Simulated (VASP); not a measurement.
## ZrC: single point with PBE

The system is ZrC.

```
CELL_PARAMETERS angstrom
3.62793 0.00000 0.00000
-1.81396 3.14188 0.00000
0.00000 0.00000 5.18277
ATOMIC_POSITIONS crystal
Zr 0.33333 0.66667 0.24602
Zr 0.66667 0.33333 0.75180
C 0.00000 0.00000 0.00841
C 0.00000 0.00000 0.49377
```

This cell differs from its parent crystal: strained and its atoms moved.

| Item | Value |
| --- | --- |
| Program | VASP 6.6.1 |
| Task | single point |
| Functional | PBE |
| Potentials or basis | VASP PAW PBE potentials, release 64 (Zr_sv, C) |
| Cutoff | 520 eV |
| k mesh | 12 × 12 × 8 |
| Occupations | gaussian, width 0.1 eV |
| Spin | no spin polarisation |
| Dipole correction | no |
| Further INCAR settings | ALGO = Normal; EDIFF = 1e-06; NBANDS = 24 |

```yaml
Pressure: -21.3 GPa
Largest_force: 0.382 eV/Å
Band_gap_on_the_k_mesh: zero (bands 16 and 17 overlap by 0.84 eV)
```

Forces in eV/Å, atoms in the order of the input:
```
Zr   0.000  0.000  0.382
Zr   0.000  0.000 -0.295
C    0.000  0.000 -0.309
C    0.000  0.000  0.222
```

Stress tensor (GPa, compression positive):
```
-26.62   0.00   0.00
  0.00 -26.62   0.00
  0.00   0.00 -10.78
```

Levels at points of the mesh, in eV from the Fermi level:
```csv
k point,band 12,band 13,band 14,band 15,band 16,band 17,band 18,band 19,band 20,band 21
"(0.00, 0.00, 0.00)",-3.20,-3.20,-1.35,-1.35,0.71,0.78,0.78,0.92,0.92,2.29
"(0.50, 0.00, 0.00)",-3.77,-3.23,-2.57,-1.69,-1.53,1.95,2.56,3.22,3.49,3.56
"(0.00, 0.00, 0.50)",-2.89,-2.67,-2.67,-2.47,-2.17,2.76,2.76,2.85,2.85,3.16
"(0.50, 0.00, 0.50)",-3.61,-2.45,-2.45,-2.33,-2.14,1.05,1.21,2.69,2.82,3.24
```

It took 4 min on 1 thread of Intel(R) Xeon(R) Platinum 8259CL CPU @ 2.50GHz (Skylake/Cascade Lake) (shared host), peak memory 0.28 GiB.

Caveat: the cell differs from its parent crystal (strained and its atoms moved); the stress differs along the axes, from -27 to -11 GPa.
